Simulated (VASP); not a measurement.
# As in VASP: further runs

As is run at these levels: r2SCAN-based global hybrid with 35 % exact exchange, PBEsol-based global hybrid with 25 % exact exchange, PBE0; tasks: single point.

All numbers are computed with VASP 6.6.1; they aren't measurements. Logs are shortened: lines on timing, memory, paths and dates and some standing lists are left out, and cuts for length are marked.

## Step 1: The cell of the first run

It takes space group R-3m (No. 166, trigonal). Conventional cell: a = 3.762 Å, b = 3.762 Å, c = 10.542 Å, α = 90.00°, β = 90.00°, γ = 120.00°. Within 3.3 Å of As (site symmetry 3m) lie 6 As at 2.51 to 3.14 Å.

## Step 2: Single point, r2SCAN-based global hybrid with 35 % exact exchange

Input file POSCAR:

```
As
1.0
    1.8807968987      1.0858785957      3.5140619945
   -1.8807968987      1.0858785957      3.5140619945
    0.0000000000     -2.1717571915      3.5140619945
As
2
Direct
    0.2260000000      0.2260000000      0.2260000000
    0.7740000000      0.7740000000      0.7740000000
```

Input file INCAR.step1:

```
SYSTEM = As
PREC = Accurate
ENCUT = 520
EDIFF = 1E-5
ISMEAR = -1
SIGMA = 0.05
LREAL = .FALSE.
LASPH = .TRUE.
NELM = 100
ALGO = Normal
ISIF = 2
LWAVE = .TRUE.
NBANDS = 12
GGA = PE
```

Input file INCAR.step2:

```
SYSTEM = As
PREC = Accurate
ENCUT = 520
EDIFF = 1E-7
ISMEAR = -1
SIGMA = 0.05
LREAL = .FALSE.
LASPH = .TRUE.
NELM = 100
ALGO = Normal
ISIF = 2
LWAVE = .FALSE.
LCHARG = .TRUE.
METAGGA = R2SCAN
LHFCALC = .TRUE.
AEXX = 0.35
LMIXTAU = .TRUE.
PRECFOCK = Normal
LELF = .TRUE.
LVHAR = .TRUE.
NBANDS = 12
ISTART = 1
```

Input file KPOINTS:

```
Automatic mesh
0
G
  5 5 5
  0 0 0
```

Potentials or basis: VASP PAW PBE potentials, release 64 (As).

The run is started by

```console
$ cat potpaw_PBE.64/As/POTCAR > POTCAR
$ cp INCAR.step1 INCAR
$ mpirun -np 1 vasp_std > vasp.out
$ cp INCAR.step2 INCAR
$ mpirun -np 1 vasp_std > vasp.out
```

OUTCAR:

```text
SYSTEM = As
   PREC = Accurate
   ENCUT = 520
   EDIFF = 1E-7
   ISMEAR = -1
   LREAL = .FALSE.
   LASPH = .TRUE.
   NELM = 100
   ISIF = 2
   METAGGA = R2SCAN
   LHFCALC = .TRUE.
   AEXX = 0.35
   PRECFOCK = Normal
   ISTART = 1

 ion  position               nearest neighbor table
   1  0.226  0.226  0.226-   2 2.51   2 2.51   2 2.51
   2  0.774  0.774  0.774-   1 2.51   1 2.51   1 2.51

  LATTYP: Found a trigonal (rhomboedric) cell.
 ALAT       =     4.1310000000
 COS(alpha) =     0.5854247172

  Lattice vectors:

 A1 = (   1.8807968987,   1.0858785957,   3.5140619945)
 A2 = (  -1.8807968987,   1.0858785957,   3.5140619945)
 A3 = (   0.0000000000,  -2.1717571915,   3.5140619945)

Analysis of symmetry for initial positions (statically):
=====================================================================
 Subroutine PRICEL returns:
 Original cell was already a primitive cell.

 Routine SETGRP: Setting up the symmetry group for a
 trigonal (rhombohedral) supercell.

 Subroutine GETGRP returns: Found 12 space group operations
 (whereof 12 operations were pure point group operations)
 out of a pool of 12 trial point group operations.

The static configuration has the point symmetry D_3d.

Analysis of symmetry for dynamics (positions and initial velocities):
=====================================================================
 Subroutine PRICEL returns:
 Original cell was already a primitive cell.

 Routine SETGRP: Setting up the symmetry group for a
 trigonal (rhombohedral) supercell.

 Subroutine GETGRP returns: Found 12 space group operations
 (whereof 12 operations were pure point group operations)
 out of a pool of 12 trial point group operations.

The dynamic configuration has the point symmetry D_3d.

 Subroutine INISYM returns: Found 12 space group operations
 (whereof 12 operations are pure point group operations),
 and found     1 'primitive' translations

----------------------------------------------------------------------------------------

                                     Primitive cell

  volume of cell :      43.0610

  direct lattice vectors                    reciprocal lattice vectors
     1.880796899  1.085878596  3.514061995     0.265844760  0.153485544  0.094856987
    -1.880796899  1.085878596  3.514061995    -0.265844760  0.153485544  0.094856987
     0.000000000 -2.171757191  3.514061995     0.000000000 -0.306971087  0.094856987

  length of vectors
     4.131000000  4.131000000  4.131000000     0.321292852  0.321292852  0.321292852

  position of ions in fractional coordinates (direct lattice)
     0.226000000  0.226000000  0.226000000
     0.774000000  0.774000000  0.774000000

  ion indices of the primitive-cell ions
   primitive index   ion index
                 1           1
                 2           2

----------------------------------------------------------------------------------------

 KPOINTS: Automatic mesh

Automatic generation of k-mesh.
 Grid dimensions read from file:
 generate k-points for:    5    5    5

 Generating k-lattice:

  Cartesian coordinates                     Fractional coordinates (reciprocal lattice)
     0.053168952  0.030697109  0.018971397     0.200000000  0.000000000 -0.000000000
    -0.053168952  0.030697109  0.018971397     0.000000000  0.200000000 -0.000000000
     0.000000000 -0.061394217  0.018971397    -0.000000000 -0.000000000  0.200000000

  Length of vectors
     0.064258570  0.064258570  0.064258570

  Shift w.r.t. Gamma in fractional coordinates (k-lattice)
     0.000000000  0.000000000  0.000000000

 Subroutine IBZKPT returns following result:
 ===========================================

 Found     19 irreducible k-points:

 Following reciprocal coordinates:
            Coordinates               Weight
  0.000000  0.000000  0.000000      1.000000
  0.200000  0.000000  0.000000      6.000000
  0.400000  0.000000  0.000000      6.000000
  0.200000  0.200000  0.000000      6.000000
  0.400000  0.200000 -0.000000     12.000000
 -0.400000  0.200000  0.000000     12.000000
[... 11 lines left out ...]
  0.400000  0.400000  0.400000      2.000000
 -0.400000  0.400000  0.400000      6.000000
   k-points           NKPTS =     19   k-points in BZ     NKDIM =    125   number of bands    NBANDS=     12
   number of dos      NEDOS =    301   number of ions     NIONS =      2
   total plane-waves  NPLWV =  32768
   dimension x,y,z NGX =    32 NGY =   32 NGZ =   32
   dimension x,y,z NGXF=    64 NGYF=   64 NGZF=   64
   ions per type =               2
   NGX,Y,Z   is equivalent  to a cutoff of  12.88, 12.88, 12.88 a.u.
   NGXF,Y,Z  is equivalent  to a cutoff of  25.76, 25.76, 25.76 a.u.
 SYSTEM =  As
   PREC   = accura    normal or accurate (medium, high low for compatibility)
   ISTART =      1    job   : 0-new  1-cont  2-samecut
   ICHARG =      0    charge: 1-file 2-atom 10-const
   ISPIN  =      1    spin polarized calculation?
   LNONCOLLINEAR =      F non collinear calculations
[... 75 lines left out ...]
      8       9.3959      0.00000
      9      13.6983      0.00000
     10      13.6983      0.00000
     11      14.3591      0.00000
     12      15.7261      0.00000

 k-point     2 :       0.2000    0.0000    0.0000
  band No.  band energies     occupation
      1     -12.6243      2.00000
      2      -4.0899      2.00000
      3       1.3104      2.00000
      4       1.6643      2.00000
      5       2.6101      2.00000
      6       7.7997      0.00000
      7       8.7837      0.00000
      8       8.8744      0.00000
      9      12.4403      0.00000
     10      13.2267      0.00000
     11      13.9479      0.00000
     12      18.7224      0.00000

 k-point     3 :       0.4000    0.0000    0.0000
  band No.  band energies     occupation
      1     -10.8459      2.00000
      2      -7.5282      2.00000
      3       1.1247      2.00000
      4       1.1451      2.00000
      5       3.8014      2.00000
      6       6.1595      0.00002
      7       6.9433      0.00000
      8       7.8163      0.00000
      9      14.4537      0.00000
     10      16.2894      0.00000
     11      17.3227      0.00000
     12      18.3569      0.00000

 k-point     4 :       0.2000    0.2000    0.0000
  band No.  band energies     occupation
      1     -12.4993      2.00000
      2      -4.0609      2.00000
      3       0.1178      2.00000
      4       0.9927      2.00000
      5       3.1011      2.00000
      6       7.7231      0.00000
      7       8.6310      0.00000
      8      10.5321      0.00000
      9      12.5211      0.00000
     10      14.5077      0.00000
     11      14.9262      0.00000
     12      17.1637      0.00000

 k-point     5 :       0.4000    0.2000   -0.0000
  band No.  band energies     occupation
      1     -11.1948      2.00000
      2      -6.3101      2.00000
      3      -0.7597      2.00000
      4       0.1148      2.00000
      5       1.9995      2.00000
      6       9.1490      0.00000
      7       9.4723      0.00000
      8       9.8050      0.00000
      9      11.7043      0.00000
     10      16.5493      0.00000
     11      18.1660      0.00000
     12      18.6808      0.00000
[... 153 lines left out ...]
      1      -9.6069      2.00000
      2      -7.8948      2.00000
      3      -2.1655      2.00000
      4      -1.0533      2.00000
      5       2.2704      2.00000
      6       7.7275      0.00000
      7      10.7288      0.00000
      8      11.7010      0.00000
      9      13.7484      0.00000
     10      15.5849      0.00000
     11      18.3831      0.00000
     12      19.3926      0.00000

 k-point    17 :      -0.4000   -0.4000    0.2000
  band No.  band energies     occupation
      1     -10.0380      2.00000
      2      -7.2086      2.00000
      3      -2.8704      2.00000
      4      -0.0513      2.00000
      5       0.8262      2.00000
      6       8.3868      0.00000
      7      10.8844      0.00000
      8      13.1663      0.00000
      9      13.9255      0.00000
     10      17.0605      0.00000
     11      18.5704      0.00000
     12      19.9110      0.00000

 k-point    18 :       0.4000    0.4000    0.4000
  band No.  band energies     occupation
      1     -11.9696      2.00000
      2      -6.8218      2.00000
      3       2.3284      2.00000
      4       2.3284      2.00000
      5       4.4823      2.00000
      6       7.0265      0.00000
      7       7.0265      0.00000
      8       7.7950      0.00000
      9      14.5317      0.00000
     10      16.4902      0.00000
     11      16.4902      0.00000
     12      19.6035      0.00000

 k-point    19 :      -0.4000    0.4000    0.4000
  band No.  band energies     occupation
      1     -11.2479      2.00000
      2      -6.9815      2.00000
      3      -1.2539      2.00000
      4       1.3137      2.00000
      5       3.4585      2.00000
      6       8.3185      0.00000
      7       8.3216      0.00000
      8      11.1654      0.00000
      9      14.2351      0.00000
     10      16.2778      0.00000
     11      16.3282      0.00000
     12      19.2832      0.00000

------------------------ aborting loop because EDIFF is reached ----------------------------------------

  FORCE on cell =-STRESS in cart. coord.  units (eV):
  Direction    XX          YY          ZZ          XY          YZ          ZX
  --------------------------------------------------------------------------------------
  -------------------------------------------------------------------------------------
  Total       -0.5449015     -0.5449015     -0.2196409      0.0000000      0.0000000     -0.0000000
  in kB      -20.2742481    -20.2742481     -8.1722181      0.0000000      0.0000000     -0.0000000
  external PRESSURE =     -16.2402381 kB  Pullay stress =       0.0000000 kB

 VOLUME and BASIS-vectors are now :
 -----------------------------------------------------------------------------
  energy-cutoff  :      520.00
  volume of cell :       43.06
      direct lattice vectors                 reciprocal lattice vectors
     1.880796899  1.085878596  3.514061995     0.265844760  0.153485544  0.094856987
    -1.880796899  1.085878596  3.514061995    -0.265844760  0.153485544  0.094856987
     0.000000000 -2.171757191  3.514061995     0.000000000 -0.306971087  0.094856987

 POSITION                                       TOTAL-FORCE (eV/Angst)
 -----------------------------------------------------------------------------------
      0.00000     -0.00000      2.38253         0.000000      0.000000     -0.314532
      0.00000     -0.00000      8.15965         0.000000     -0.000000      0.314532
 -----------------------------------------------------------------------------------
    total drift:                               -0.000000     -0.000000      0.000000

  FREE ENERGIE OF THE ION-ELECTRON SYSTEM (eV)
  ---------------------------------------------------
  free  energy   TOTEN  =       -27.0631020724 eV

  energy  without entropy=      -27.0631008587  energy(sigma->0) =      -27.06310147
```

It took 8.8 min on 1 thread of Intel Xeon 6975P-C (Granite Rapids), shared host; peak memory 0.19 GiB.

Results:

* Free energy: -27.0631 eV
* Pressure: -1.6 GPa
* Largest force: 0.315 eV/Å
* Band gap on the k mesh: 1.15 eV (least direct gap 1.52 eV)

Forces on the atoms (eV/Å):
```
As   0.000  0.000 -0.315
As   0.000  0.000  0.315
```

Levels at points of the mesh, in eV from the valence-band top:
| k point | band 2 | band 3 | band 4 | band 5 | band 6 | band 7 | band 8 | band 9 |
| --- | --- | --- | --- | --- | --- | --- | --- | --- |
| (0.00, 0.00, 0.00) | -7.02 | -3.46 | -2.94 | -2.94 | 2.83 | 4.39 | 4.39 | 8.69 |

Caveat: the PAW data sets were made with another functional, which shifts forces and pressure a little.

## Step 3: Single point, PBEsol-based global hybrid with 25 % exact exchange, non-collinear spin, zero start, spin-orbit coupling (atoms moved at random)

Input file POSCAR:

```
As
1.0
    1.8807968987      1.0858785957      3.5140619945
   -1.8807968987      1.0858785957      3.5140619945
    0.0000000000     -2.1717571915      3.5140619945
As
2
Direct
    0.2353514613      0.2165050006      0.2242256058
    0.7849315387      0.7634469994      0.7752253942
```

Input file INCAR.step1:

```
  PREC = Accurate
  ENCUT = 520
  EDIFF = 1E-5
  ISMEAR = -1
  SIGMA = 0.02
  LREAL = F
  LASPH = T
  NELM = 150
  ALGO = Normal
  ISIF = 2
  LWAVE = T
  LCHARG = F
  MAGMOM = 0 0 0 0 0 0
  LORBIT = 11
  LSORBIT = T
  GGA_COMPAT = F
  LORBMOM = T
  NBANDS = 22
  GGA = PE
  KPAR = 4
```

Input file INCAR.step2:

```
  PREC = Accurate
  ENCUT = 520
  EDIFF = 1E-7
  ISMEAR = -1
  SIGMA = 0.02
  LREAL = F
  LASPH = T
  NELM = 150
  ALGO = Normal
  ISIF = 2
  LWAVE = F
  LCHARG = F
  MAGMOM = 0 0 0 0 0 0
  LORBIT = 11
  LSORBIT = T
  GGA_COMPAT = F
  LORBMOM = T
  GGA = PS
  LHFCALC = T
  AEXX = 0.25
  PRECFOCK = Normal
  NBANDS = 22
  ISTART = 1
  KPAR = 4
```

Input file KPOINTS:

```
Automatic mesh
0
Gamma
  5 5 5
```

Potentials or basis: VASP PAW PBE potentials, release 64 (As).

The run is started by

```console
$ cat potpaw_PBE.64/As/POTCAR > POTCAR
$ cp INCAR.step1 INCAR
$ mpirun -np 4 vasp_ncl > vasp.out
$ cp INCAR.step2 INCAR
$ mpirun -np 4 vasp_ncl > vasp.out
```

Wall time 54 min (4 MPI ranks of AMD EPYC 7R13 (Zen 3), shared host); peak memory 0.38 GiB.

The run converged. Its results:

* Free energy: -13.0072 eV
* Pressure: -1.7 GPa
* Largest force: 0.067 eV/Å
* Net moment: 0.00 μB per cell
* Valence electrons inside the program's atomic spheres: As 2.75

Forces in eV/Å, atoms in the order of the input:
```
As   0.029 -0.034  0.050
As  -0.029  0.034 -0.050
```

Stress tensor (GPa, compression positive):
```
-1.35 -0.03  0.13
-0.03 -1.42 -0.15
 0.13 -0.15 -2.22
```

Moments on the atoms (μB; x, y, z):
```
As  0.00 0.00 0.00
As  0.00 0.00 0.00
```

Caveat: the k points lie up to 0.40 Å⁻¹ apart; the cell differs from its parent crystal (atoms moved at random); the PAW data sets were made with another functional, which shifts forces and pressure a little.

## Step 4: Single point, PBE0

This run uses another cell than the first one, of 22.82 Å³/atom.

Input file POSCAR:

```
As
1.0
    1.9176846343      1.1071757398      3.5829826684
   -1.9176846343      1.1071757398      3.5829826684
    0.0000000000     -2.2143514796      3.5829826684
As
2
Direct
    0.2260000000      0.2260000000      0.2260000000
    0.7740000000      0.7740000000      0.7740000000
```

Input file INCAR.step1:

```
PREC     = Accurate       # precision mode
ENCUT    = 400            # plane-wave cutoff, eV
EDIFF    = 1E-5           # SCF threshold, eV
ISMEAR   = -1             # smearing method
SIGMA    = 0.05           # smearing width, eV
LREAL    = False          # projectors in reciprocal space
LASPH    = True           # aspherical terms in the spheres
NELM     = 120            # most SCF steps
ALGO     = Normal         # electronic algorithm
ISIF     = 2              # what is computed and relaxed
LWAVE    = True           # write WAVECAR
GGA      = PE             # functional
NBANDS   = 22             # bands
GGA_COMPAT= False
```

Input file INCAR.step2:

```
PREC     = Accurate       # precision mode
ENCUT    = 400            # plane-wave cutoff, eV
EDIFF    = 1E-6           # SCF threshold, eV
ISMEAR   = -1             # smearing method
SIGMA    = 0.05           # smearing width, eV
LREAL    = False          # projectors in reciprocal space
LASPH    = True           # aspherical terms in the spheres
NELM     = 120            # most SCF steps
ALGO     = Normal         # electronic algorithm
ISIF     = 2              # what is computed and relaxed
LWAVE    = False          # write WAVECAR
LCHARG   = True           # write CHGCAR
GGA      = PE             # functional
LHFCALC  = True           # exact exchange
AEXX     = 0.25           # exact-exchange fraction
PRECFOCK = Normal       
LELF     = True           # ELF
LVHAR    = True         
ISTART   = 1            
NBANDS   = 22             # bands
GGA_COMPAT= False
```

Input file KPOINTS:

```
Automatic mesh
0
Gamma
  4 4 4
```

Potentials or basis: VASP PAW PBE potentials, release 64 (As_d).

The run is started by

```console
$ cat potpaw_PBE.64/As_d/POTCAR > POTCAR
$ cp INCAR.step1 INCAR
$ mpirun -np 1 vasp_std > vasp.out
$ cp INCAR.step2 INCAR
$ mpirun -np 1 vasp_std > vasp.out
```

Wall time 11 min (1 thread of Intel Xeon 6975P-C (Granite Rapids), shared host); peak memory 0.16 GiB.

Results (log left out):

* Free energy: -12.4940 eV
* Pressure: -3.5 GPa
* Largest force: 0.536 eV/Å
* Band gap on the k mesh: 1.18 eV (least direct gap 1.18 eV)

Forces in eV/Å, atoms in the order of the input:
```
As   0.000  0.000 -0.536
As   0.000  0.000  0.536
```

Stress tensor (GPa, compression positive):
```
-3.46  0.00  0.00
 0.00 -3.46  0.00
 0.00  0.00 -3.72
```

Levels at points of the mesh, in eV from the valence-band top:
| k point | band 11 | band 12 | band 13 | band 14 | band 15 | band 16 | band 17 | band 18 | band 19 | band 20 |
| --- | --- | --- | --- | --- | --- | --- | --- | --- | --- | --- |
| (0.00, 0.00, 0.00) | -15.76 | -6.14 | -2.17 | -1.74 | -1.74 | 3.24 | 4.62 | 4.62 | 8.81 | 8.81 |
| (0.50, 0.00, 0.00) | -12.93 | -11.61 | -2.61 | -2.57 | -0.01 | 1.18 | 2.01 | 3.06 | 10.87 | 11.10 |
| (0.50, 0.50, 0.00) | -12.90 | -10.19 | -5.92 | -4.00 | -3.93 | 3.19 | 7.23 | 8.70 | 9.07 | 12.67 |
| (0.50, 0.50, 0.50) | -14.45 | -10.40 | -1.47 | -1.47 | 0.00 | 2.36 | 2.36 | 3.05 | 9.90 | 12.48 |

Caveat: the k points lie up to 0.49 Å⁻¹ apart; the PAW data sets were made with another functional, which shifts forces and pressure a little. A k mesh can miss the band edges.

## Step 5: Overview

```tsv
level	potentials or basis	spin	cell	k mesh	cutoff (eV)	smearing	share of exact exchange	gap on the mesh (eV)	pressure (GPa)	largest force (eV/Å)
r2SCAN-based global hybrid with 35 % exact exchange	VASP PAW PBE potentials, release 64 (As)	off	a = 4.131 Å, angles 54.2°, 2 atoms, atomic positions A	5 × 5 × 5	520	fermi-dirac 0.05 eV	0.35	1.15	-1.6	0.31
PBEsol-based global hybrid with 25 % exact exchange	VASP PAW PBE potentials, release 64 (As)	non-collinear, zero start, SOC	a = 4.131 Å, angles 54.2°, 2 atoms, atomic positions B	5 × 5 × 5	520	fermi-dirac 0.02 eV	0.25	-	-1.7	0.07
PBE0	VASP PAW PBE potentials, release 64 (As_d)	off	a = 4.212 Å, angles 54.2°, 2 atoms, atomic positions A	4 × 4 × 4	400	fermi-dirac 0.05 eV	0.25	1.18	-3.5	0.54
```

Alike in all rows: task single point.

Caveats: some runs use coarse meshes; the PAW data sets were made with another functional, which shifts forces and pressure a little.

Total energies depend on the potentials used, so only differences within one code and one set of settings carry meaning.
